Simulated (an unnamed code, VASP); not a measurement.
**One calculation of RePd2, two programs**

```xyz
6
Lattice="5.4857 0.0000 0.0000 0.0000 5.4857 0.0000 0.0000 0.0000 4.1173" Properties=species:S:1:pos:R:3 pbc="T T T"
Re    0.0000    0.0000    0.0000
Re    2.7429    2.7429    2.0586
Pd    1.7007    1.7007    0.0000
Pd    1.0422    4.4436    2.0586
Pd    3.7850    3.7850    0.0000
Pd    4.4436    1.0422    2.0586
```

Alike in both runs: functional PBE; k mesh 8 × 8 × 10; occupations gaussian, width 0.1 eV; no spin polarisation.

The unnamed code relaxed the structure, and its values are those at the end. VASP's run is a single point on that final structure, the one shown.

```csv
,VASP,unnamed code
version,VASP 6.6.1,unnamed code
potentials or method,"VASP PAW PBE potentials, release 64 (Re, Pd)","scalar-relativistic, plane waves, PAW"
plane-wave cutoff (eV),520,420
valence electrons in the cell,54,102
```

|  | VASP | unnamed code | unnamed code less VASP |
| --- | --- | --- | --- |
| gap on the k mesh at the Fermi level (eV) | none | none | - |
| pressure (GPa) | -0.8 | 0.0 | +0.74 |
| rms of the force components (eV/Å) | 0.013 | 0.005 | -0.0076 |

A gap of «none» marks a metal or a gap that the smearing closes. VASP's potentials hold 54 valence electrons a cell and the unnamed code's 102, so a difference there can come from the potentials and not from the codes.

Neither program's run includes spin-orbit coupling.

Run times:

|  | unnamed code | VASP |
| --- | --- | --- |
| wall time | 231 s | not given |
| run on | 1 thread | 1 core |
| processor | Intel Xeon Platinum 8259CL (Skylake/Cascade Lake) | Intel Xeon Platinum 8259CL (Skylake/Cascade Lake) |
| launch command | `dft run input.yaml --threads 1 --pin off --max-ram 2560MiB --backend cpu --events-out ev --progress --plain --runs-dir out` | `mpirun -np 1 vasp_std > vasp.out` |

Each run was timed once on a shared host, so it is rough. The unnamed code's time covers its whole relaxation, of 5 steps. The unnamed code was a development build. These times show the scale of the cost.
